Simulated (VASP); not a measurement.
A run of VASP 6.6.1:

The input INCAR:

```
PREC     = Accurate       # precision mode
ENCUT    = 520            # plane-wave cutoff, eV
EDIFF    = 1E-6           # SCF threshold, eV
ISMEAR   = 0              # smearing method
SIGMA    = 0.02           # smearing width, eV
LREAL    = F              # projectors in reciprocal space
LASPH    = T              # aspherical terms in the spheres
NELM     = 120            # most SCF steps
ALGO     = Normal         # electronic algorithm
ISIF     = 2              # what is computed and relaxed
LWAVE    = F              # write WAVECAR
LCHARG   = F              # write CHGCAR
LDIPOL   = T            
IDIPOL   = 3            
DIPOL    = 0.5 0.5 0.500
GGA      = PE             # functional
IVDW     = 12             # dispersion correction
NBANDS   = 16             # bands
GGA_COMPAT= F            
NELMDL   = -8
```

Contents of KPOINTS:

```
regular mesh
0
Gamma
  9 9 1
```

File POSCAR:

```
ZnO
1.0
    3.1490000000      0.0000000000      0.0000000000
   -1.5745000000      2.7271139965      0.0000000000
    0.0000000000      0.0000000000     28.0000000000
Zn O
1 1
Direct
    0.3333333333      0.6666666667      0.5101964286
    0.6666666667      0.3333333333      0.4898035714
```

Potentials or basis: VASP PAW PBE potentials, release 64 (Zn, O).

Command:

```console
$ cat potpaw_PBE.64/Zn/POTCAR potpaw_PBE.64/O/POTCAR > POTCAR
$ mpirun -np 1 vasp_std > vasp.out
```

Hardware: 1 thread of Intel(R) Xeon(R) Processor (Emerald Rapids) (shared host).

How long does it take, and how much memory?

Run time: 100 s on 1 thread of Intel(R) Xeon(R) Processor (Emerald Rapids) (shared host), peak memory 0.35 GiB. Counts: scf iterations 27, k points 12.
